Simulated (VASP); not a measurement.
# FeO (R-3m) in VASP: further runs

FeO is run at these levels: PBE+D4; tasks: single point.

Everything below comes from runs of VASP 6.6.1. Logs are shortened: lines on timing, memory, paths and dates and some standing lists are left out, and cuts for length are marked.

### Step 1. The cell of the first run

The structure is trigonal, space group R-3m (No. 166). Conventional cell: a = 2.886 Å, b = 2.886 Å, c = 7.559 Å, α = 90.00°, β = 90.00°, γ = 120.00°. Fe (site symmetry -3m) has 6 O at 2.09 Å and 6 Fe at 2.89 Å within 2.9 Å. O (site symmetry -3m) has 6 Fe at 2.09 Å and 6 O at 2.89 Å within 2.9 Å.

### Step 2. Single point, PBE+D4, collinear spin, ferromagnetic start

INCAR

```
SYSTEM = FeO
PREC = Accurate
ENCUT = 600
EDIFF = 1E-6
ISMEAR = -1
SIGMA = 0.1
LREAL = .False.
LASPH = .True.
NELM = 200
ALGO = Normal
ISIF = 2
LWAVE = .False.
LCHARG = .False.
ISPIN = 2
MAGMOM = 3.5 0
LORBIT = 11
LMAXMIX = 4
GGA = PE
IVDW = 13
NBANDS = 18
GGA_COMPAT = .False.
```

KPOINTS

```
regular mesh
0
Gamma
  14 14 14
  0 0 0
```

POSCAR

```
FeO
1.0
    1.4428798550      0.8330470770      2.5195772800
   -1.4428798550      0.8330470770      2.5195772800
    0.0000000000     -1.6660941445      2.5195772800
Fe O
1 1
Direct
    0.0000000000      0.0000000000      0.0000000000
    0.5000000000      0.5000000000      0.5000000000
```

Potentials or basis: VASP PAW PBE potentials, release 64 (Fe, O).

Launch:

```
$ cat potpaw_PBE.64/Fe/POTCAR potpaw_PBE.64/O/POTCAR > POTCAR
$ mpirun -np 1 vasp_std > vasp.out
```

OUTCAR:

```text
SYSTEM = FeO
   PREC = Accurate
   ENCUT = 600
   EDIFF = 1E-6
   ISMEAR = -1
   LREAL = .False.
   LASPH = .True.
   NELM = 200
   ISIF = 2
   ISPIN = 2
   LORBIT = 11
   GGA = PE
   IVDW = 13

 ion  position               nearest neighbor table
   1  0.000  0.000  0.000-   2 2.09   2 2.09   2 2.09   2 2.09   2 2.09   2 2.09
   2  0.500  0.500  0.500-   1 2.09   1 2.09   1 2.09   1 2.09   1 2.09   1 2.09

  LATTYP: Found a trigonal (rhomboedric) cell.
 ALAT       =     3.0206190389
 COS(alpha) =     0.5436496101

  Lattice vectors:

 A1 = (   1.4428798550,   0.8330470770,   2.5195772800)
 A2 = (  -1.4428798550,   0.8330470770,   2.5195772800)
 A3 = (   0.0000000000,  -1.6660941445,   2.5195772800)

Analysis of symmetry for initial positions (statically):
=====================================================================
 Subroutine PRICEL returns:
 Original cell was already a primitive cell.

 Routine SETGRP: Setting up the symmetry group for a
 trigonal (rhombohedral) supercell.

 Subroutine GETGRP returns: Found 12 space group operations
 (whereof 12 operations were pure point group operations)
 out of a pool of 12 trial point group operations.

The static configuration has the point symmetry D_3d.

Analysis of symmetry for dynamics (positions and initial velocities):
=====================================================================
 Subroutine PRICEL returns:
 Original cell was already a primitive cell.

 Routine SETGRP: Setting up the symmetry group for a
 trigonal (rhombohedral) supercell.

 Subroutine GETGRP returns: Found 12 space group operations
 (whereof 12 operations were pure point group operations)
 out of a pool of 12 trial point group operations.

The dynamic configuration has the point symmetry D_3d.

Analysis of structural, dynamic, and magnetic symmetry:
=====================================================================
 Subroutine PRICEL returns:
 Original cell was already a primitive cell.

 Routine SETGRP: Setting up the symmetry group for a
 trigonal (rhombohedral) supercell.

 Subroutine GETGRP returns: Found 12 space group operations
 (whereof 12 operations were pure point group operations)
 out of a pool of 12 trial point group operations.

The overall configuration has the point symmetry D_3d.

 Subroutine INISYM returns: Found 12 space group operations
 (whereof 12 operations are pure point group operations),
 and found     1 'primitive' translations

----------------------------------------------------------------------------------------

                                     Primitive cell

  volume of cell :      18.1710

  direct lattice vectors                    reciprocal lattice vectors
     1.442879855  0.833047077  2.519577280     0.346529199  0.200068726  0.132297324
    -1.442879855  0.833047077  2.519577280    -0.346529199  0.200068726  0.132297324
     0.000000000 -1.666094144  2.519577280     0.000000000 -0.400137452  0.132297325

  length of vectors
     3.020619039  3.020619039  3.020619037     0.421441055  0.421441055  0.421441055

  position of ions in fractional coordinates (direct lattice)
     0.000000000  0.000000000  0.000000000
     0.500000000  0.500000000  0.500000000

  ion indices of the primitive-cell ions
   primitive index   ion index
                 1           1
                 2           2

----------------------------------------------------------------------------------------

 KPOINTS: regular mesh

Automatic generation of k-mesh.
 Grid dimensions read from file:
 generate k-points for:   14   14   14

 Generating k-lattice:

  Cartesian coordinates                     Fractional coordinates (reciprocal lattice)
     0.024752086  0.014290623  0.009449809     0.071428571  0.000000000  0.000000000
    -0.024752086  0.014290623  0.009449809     0.000000000  0.071428571  0.000000000
     0.000000000 -0.028581247  0.009449809     0.000000000  0.000000000  0.071428571

  Length of vectors
     0.030102932  0.030102932  0.030102932

  Shift w.r.t. Gamma in fractional coordinates (k-lattice)
     0.000000000  0.000000000  0.000000000

 Subroutine IBZKPT returns following result:
 ===========================================

 Found    288 irreducible k-points:

 Following reciprocal coordinates:
            Coordinates               Weight
  0.000000  0.000000  0.000000      1.000000
  0.071429  0.000000  0.000000      6.000000
  0.142857  0.000000  0.000000      6.000000
  0.214286  0.000000  0.000000      6.000000
  0.285714  0.000000  0.000000      6.000000
  0.357143  0.000000  0.000000      6.000000
[... 16 lines left out ...]
  0.214286  0.142857 -0.000000     12.000000
  0.285714  0.142857  0.000000     12.000000
 [... further k-points ...]
   k-points           NKPTS =    288   k-points in BZ     NKDIM =    288   number of bands    NBANDS=     18
   number of dos      NEDOS =    301   number of ions     NIONS =      2
   total plane-waves  NPLWV =  13824
   dimension x,y,z NGX =    24 NGY =   24 NGZ =   24
   dimension x,y,z NGXF=    48 NGYF=   48 NGZF=   48
   ions per type =               1   1
   NGX,Y,Z   is equivalent  to a cutoff of  13.21, 13.21, 13.21 a.u.
   NGXF,Y,Z  is equivalent  to a cutoff of  26.42, 26.42, 26.42 a.u.
 SYSTEM =  FeO
   PREC   = accura    normal or accurate (medium, high low for compatibility)
   ISTART =      0    job   : 0-new  1-cont  2-samecut
   ICHARG =      2    charge: 1-file 2-atom 10-const
   ISPIN  =      2    spin polarized calculation?
   LNONCOLLINEAR =      F non collinear calculations
   LSORBIT =      F    spin-orbit coupling
   LASPH  =      T    aspherical Exc in radial PAW
   ENCUT  =  600.0 eV  44.10 Ry    6.64 a.u.   6.03  6.03  6.03*2*pi/ulx,y,z
   NELM   =    200;   NELMIN=  2; NELMDL= -5     # of ELM steps
   EDIFF  = 0.1E-05   stopping-criterion for ELM
   LREAL  =      F    real-space projection
   EDIFFG = 0.1E-04   stopping-criterion for IOM
   NSW    =      0    number of steps for IOM
   IBRION =     -1    ionic relax: 0-MD 1-quasi-New 2-CG
   NFREE  =      0    steps in history (QN), initial steepest desc. (CG)
   ISIF   =      2    stress and relaxation
   ISYM   =      2    0-nonsym 1-usesym 2-fastsym
   POTIM  = 0.5000    time-step for ionic-motion
   TEBEG  =    0.0;   TEEND  =   0.0 temperature during run
   PSTRESS=    0.0 pullay stress
   NELECT =      14.0000    total number of electrons
   NUPDOWN=      -1.0000    fix difference up-down
   EMIN   =  10.00;   EMAX   =-10.00  energy-range for DOS
   EFERMI =   0.00;   METHOD = LEGACY
   ISMEAR =    -1;   SIGMA  =   0.10  broadening in eV -4-tet -1-fermi 0-gaus
   EFERMI_NEDOS =   21; number of points for ismear=-14 and -15
   IALGO  =     38    algorithm
   IMIX   =      4    mixing-type and parameters
     AMIX     =   0.40;   BMIX     =  1.00
     AMIX_MAG =   1.60;   BMIX_MAG =  1.00
  volume/ion in A,a.u.               =       9.09        61.31
  Fermi-wavevector in a.u.,A,eV,Ry     =   1.500806  2.836113 30.646026  2.252419
  Thomas-Fermi vector in A             =   2.612259
   LORBIT       =     11    0 simple, 1 ext, 2 COOP (PROOUT), +10 PAW based schemes
   GGA     = PE    functional components
   LHFCALC =     F    Hartree Fock is set to
   AEXX    =    0.0000 exact exchange contribution
   IVDW    =    13    specifies the selected vdW correction
   LEPSILON=     F    determine dielectric tensor
   LRPA    =     F    only Hartree local field effects (RPA)
 spin polarized calculation
  energy-cutoff  :      600.00
  volume of cell :       18.17
 maximum number of plane-waves:       620
   NGX = 13   NGY = 13   NGZ = 13

 number of electron      14.0000001 magnetization       3.9055731

 Free energy of the ion-electron system (eV)
  ---------------------------------------------------
  ext. energy  EPLUGINS =         0.00000000
  ---------------------------------------------------
  free energy    TOTEN  =       -14.82921527 eV

  energy without entropy =      -14.77736639  energy(sigma->0) =      -14.80329083

 E-fermi :   7.2383     XC(G=0): -12.7167

 val. band max:        7.2297372724   @ k =  -0.3571   0.0714  -0.0000
 cond. band min:       7.2446462724   @ k =   0.5000   0.0714   0.0000
 fundamental gap:      0.0149090000
 Fermi energy:         7.2382582759

 spin component 1

 k-point     1 :       0.0000    0.0000    0.0000
  band No.  band energies     occupation
      1     -14.2638      1.00000
      2       2.8216      1.00000
      3       3.1033      1.00000
      4       3.3073      1.00000
      5       3.3073      1.00000
      6       3.4124      1.00000
[... 10 lines left out ...]
     17      30.3300      0.00000
     18      32.4391      0.00000

 k-point     2 :       0.0714    0.0000    0.0000
  band No.  band energies     occupation
      1     -14.2010      1.00000
      2       2.3060      1.00000
      3       2.6225      1.00000
      4       2.7100      1.00000
      5       3.2316      1.00000
      6       3.4617      1.00000
[... 10 lines left out ...]
     17      30.7615      0.00000
     18      33.4399      0.00000

 k-point     3 :       0.1429    0.0000    0.0000
  band No.  band energies     occupation
      1     -14.0203      1.00000
      2       1.5415      1.00000
      3       1.6735      1.00000
      4       2.0223      1.00000
      5       3.3746      1.00000
      6       3.6013      1.00000
[... 412 lines left out ...]
 k-point    23 :       0.2143    0.1429   -0.0000
  band No.  band energies     occupation
      1     -13.7799      1.00000
      2       0.1603      1.00000
      3       1.7510      1.00000
      4       2.0181      1.00000
      5       3.1584      1.00000
      6       3.8012      1.00000
[... 10 lines left out ...]
     17      34.4925      0.00000
     18      34.6741      0.00000

 k-point    24 :       0.2857    0.1429    0.0000
  band No.  band energies     occupation
      1     -13.5234      1.00000
      2      -0.3976      1.00000
      3       1.1312      1.00000
      4       1.3997      1.00000
      5       3.3465      1.00000
      6       3.9856      1.00000
[... 10 lines left out ...]
     17      35.3187      0.00000
     18      36.4538      0.00000

 [... further k-points ...]

 spin component 2

 k-point     1 :       0.0000    0.0000    0.0000
  band No.  band energies     occupation
      1     -13.7290      1.00000
      2       3.3664      1.00000
      3       3.8843      1.00000
      4       3.8843      1.00000
      5       6.0399      0.99999
      6       6.4963      0.99940
[... 10 lines left out ...]
     17      31.9491      0.00000
     18      33.5620      0.00000

 k-point     2 :       0.0714    0.0000    0.0000
  band No.  band energies     occupation
      1     -13.6655      1.00000
      2       3.1566      1.00000
      3       3.4726      1.00000
      4       3.7003      1.00000
      5       6.1323      0.99998
      6       6.5664      0.99879
[... 10 lines left out ...]
     17      32.2497      0.00000
     18      34.6716      0.00000

 k-point     3 :       0.1429    0.0000    0.0000
  band No.  band energies     occupation
      1     -13.4826      1.00000
      2       2.3919      1.00000
      3       2.8226      1.00000
      4       3.2702      1.00000
      5       6.3634      0.99984
      6       6.6987      0.99548
[... 412 lines left out ...]
 k-point    23 :       0.2143    0.1429   -0.0000
  band No.  band energies     occupation
      1     -13.2370      1.00000
      2       1.1996      1.00000
      3       2.7374      1.00000
      4       3.0628      1.00000
      5       5.9938      1.00000
      6       7.1671      0.67067
[... 10 lines left out ...]
     17      35.7934      0.00000
     18      35.8705      0.00000

 k-point    24 :       0.2857    0.1429    0.0000
  band No.  band energies     occupation
      1     -12.9754      1.00000
      2       0.5482      1.00000
      3       2.2521      1.00000
      4       2.5565      1.00000
      5       6.1775      0.99998
      6       7.3453      0.25533
[... 10 lines left out ...]
     17      36.2266      0.00000
     18      37.3660      0.00000

 [... further k-points ...]

------------------------ aborting loop because EDIFF is reached ----------------------------------------

  DFT-D4 for vdW energy calculation

  Edisp (eV):   -0.51935

  FORCE on cell =-STRESS in cart. coord.  units (eV):
  Direction    XX          YY          ZZ          XY          YZ          ZX
  --------------------------------------------------------------------------------------
  -------------------------------------------------------------------------------------
  Total       1.99095     1.99095     1.69285     0.00000     0.00000    -0.00000
  in kB     175.54616   175.54616   149.26272     0.00000     0.00000    -0.00000
  external pressure =      166.79 kB  Pullay stress =        0.00 kB

 VOLUME and BASIS-vectors are now :
 -----------------------------------------------------------------------------
  energy-cutoff  :      600.00
  volume of cell :       18.17
      direct lattice vectors                 reciprocal lattice vectors
     1.442879855  0.833047077  2.519577280     0.346529199  0.200068726  0.132297324
    -1.442879855  0.833047077  2.519577280    -0.346529199  0.200068726  0.132297324
     0.000000000 -1.666094144  2.519577280     0.000000000 -0.400137452  0.132297325

 POSITION                                       TOTAL-FORCE (eV/Angst)
 -----------------------------------------------------------------------------------
      0.00000      0.00000      0.00000         0.000000      0.000000      0.000000
      0.00000      0.00000      3.77937        -0.000000     -0.000000      0.000000
 -----------------------------------------------------------------------------------
    total drift:                               -0.000000      0.000000     -0.000000

  FREE ENERGIE OF THE ION-ELECTRON SYSTEM (eV)
  ---------------------------------------------------
  free  energy   TOTEN  =       -15.3485610964 eV

  energy  without entropy=      -15.2967122127  energy(sigma->0) =      -15.32263665

 total charge

# of ion       s       p       d       tot
------------------------------------------
    1        0.317   0.429   6.169   6.915
    2        1.555   3.487   0.000   5.042
--------------------------------------------------
tot          1.873   3.916   6.169  11.958

 magnetization (x)

# of ion       s       p       d       tot
------------------------------------------
    1        0.027   0.024   3.484   3.534
    2        0.033   0.265   0.000   0.299
--------------------------------------------------
tot          0.060   0.289   3.484   3.832
```

It took 5.3 min on 1 thread of Oxide Virtual Turin-like, shared host; peak memory 0.25 GiB.

What came out:

```
Free energy                                           : -15.3486 eV
Pressure                                              : 16.7 GPa
Net moment                                            : 3.91 μB per cell
Site moments                                          : Fe +3.53; O +0.30 μB
Valence electrons inside the program's atomic spheres : Fe 6.92; O 5.04
Dispersion energy per atom                            : -0.260 eV
```

Caveat: the cell stands under pressure; a cell with one magnetic atom can't hold antiferromagnetic order, which such compounds often take; semilocal functionals often make such compounds metallic where correlation or magnetic order opens a gap, which also shifts bond lengths. With open d or f shells a metallic result of PBE can be an artefact of self-interaction; +U or a hybrid may open a gap.

### Step 3. Single point, PBE+D4, collinear spin, ferromagnetic start

This run uses another cell than the first one, of 9.57 Å³/atom.

INCAR

```
SYSTEM = FeO
ALGO = Normal ; EDIFF = 1E-6
ENCUT = 600 ; GGA = PE
GGA_COMPAT = .False. ; ISIF = 2
ISMEAR = -1 ; ISPIN = 2
IVDW = 13 ; LASPH = .True.
LCHARG = .True. ; LELF = .True.
LMAXMIX = 4 ; LORBIT = 11
LREAL = .False. ; LVHAR = .True.
LWAVE = .False. ; MAGMOM = 3.5 0
NBANDS = 18 ; NELM = 200
PREC = Accurate ; SIGMA = 0.1
```

KPOINTS

```
k-points
0
Gamma
  14 14 14
  0 0 0
```

POSCAR

```
FeO
1.0
    1.4808503775      0.8549693685      2.5195772800
   -1.4808503775      0.8549693685      2.5195772800
    0.0000000000     -1.7099387272      2.5195772800
Fe O
1 1
Direct
    0.0000000000      0.0000000000      0.0000000000
    0.5000000000      0.5000000000      0.5000000000
```

Potentials or basis: VASP PAW PBE potentials, release 64 (Fe, O).

Launch:

```
$ cat potpaw_PBE.64/Fe/POTCAR potpaw_PBE.64/O/POTCAR > POTCAR
$ mpirun -np 1 vasp_std > vasp.out
```

Wall time 5.2 min (1 thread of Oxide Virtual Turin-like, shared host); peak memory 0.26 GiB.

Results (log left out):

```yaml
Free_energy: -15.4233 eV
Pressure: 5.5 GPa
Band_gap_on_the_k_mesh: zero (filled and empty bands overlap)
Net_moment: 3.98 μB per cell
Site_moments: Fe +3.60; O +0.31 μB
Valence_electrons_inside_the_program's_atomic_spheres: Fe 6.81; O 5.02
Dispersion_energy_per_atom: -0.249 eV
```

Stress tensor (GPa, compression positive):
```
6.30 0.00 0.00
0.00 6.30 0.00
0.00 0.00 3.89
```

Levels at points of the mesh, in eV from the Fermi level:
Spin up:
```tsv
k point	band 7	band 8	band 9	band 10	band 11	band 12
(0.00, 0.00, 0.00)	-3.83	-3.63	-3.63	0.38	15.63	16.75
(0.50, 0.00, 0.00)	-2.35	-0.18	-0.10	4.15	9.11	12.48
(0.50, 0.50, 0.00)	-2.71	-2.69	-2.65	5.67	9.05	11.07
(0.50, 0.50, 0.50)	-2.52	-0.22	-0.22	4.50	8.47	13.52
```
Spin down:
```
           k point  band 1  band 2  band 3  band 4  band 5  band 6  band 7  band 8  band 9  band 10
(0.00, 0.00, 0.00)  -20.53   -3.55   -3.26   -3.26   -0.95   -0.70   -0.70    0.21    0.21     1.22
(0.50, 0.00, 0.00)  -19.19   -8.29   -5.58   -5.30    0.31    0.56    0.77    2.96    3.04     4.65
(0.50, 0.50, 0.00)  -19.23   -7.15   -4.73   -4.43   -2.26    0.75    0.81    0.86    1.27     7.02
(0.50, 0.50, 0.50)  -19.32   -8.42   -5.19   -5.19    0.38    0.38    0.58    2.90    2.90     5.00
```

Caveat: the cell stands under pressure; a cell with one magnetic atom can't hold antiferromagnetic order, which such compounds often take; semilocal functionals often make such compounds metallic where correlation or magnetic order opens a gap, which also shifts bond lengths. With open d or f shells a metallic result of PBE can be an artefact of self-interaction; +U or a hybrid may open a gap.
